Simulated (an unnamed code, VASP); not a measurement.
**BN in VASP and in the unnamed code**

```xyz
4
Lattice="0.0000 -1.8130 -1.8130 0.0000 1.8130 -1.8130 3.6260 0.0000 0.0000" Properties=species:S:1:pos:R:3 pbc="T T T"
B     1.8130   -0.0500   -1.8130
B     0.0000    0.0500    0.0000
N     0.9065    0.9065   -0.9509
N     2.7195   -0.9065   -0.8621
```

Change from the starting cell: mode 4 (694.6 1/cm) frozen in, largest displacement +0.050 Å.

Alike in both runs: task single point; functional PBE; k mesh 10 × 10 × 6; occupations gaussian, width 0.05 eV; no spin polarisation.

```csv
,VASP,unnamed code
version,VASP 6.6.1,unnamed code
potentials or method,"VASP PAW PBE potentials, release 64 (B, N)","scalar-relativistic, plane waves, PAW"
plane-wave cutoff (eV),600,420
valence electrons in the cell,16,16
```

|  | VASP | unnamed code | unnamed code less VASP |
| --- | --- | --- | --- |
| gap on the k mesh at the Fermi level (eV) | 4.36 | 4.38 | +0.012 |
| least direct gap on the mesh (eV) | 4.40 | 4.41 | +0.011 |
| pressure (GPa) | -0.5 | -0.5 | +0.05 |
| traceless stress, the component that is largest in VASP (GPa) | 0.53 | 0.53 | -0.001 |
| rms of the force components (eV/Å) | 0.597 | 0.596 | -0.0004 |

Atom by atom the forces differ by 0.001 eV/Å (rms over components).

Run times:

- unnamed code: 2 s of wall time on 2 threads of an Arm Neoverse V2, started by `dft run input.yaml --threads 2 --pin off --max-ram 5120MiB --backend cpu --events-out ev --progress --plain --runs-dir out`.

Each run was timed once on a host shared with other jobs, which can slow it. A run may also have computed things that aren't shown. The unnamed code was a development build.
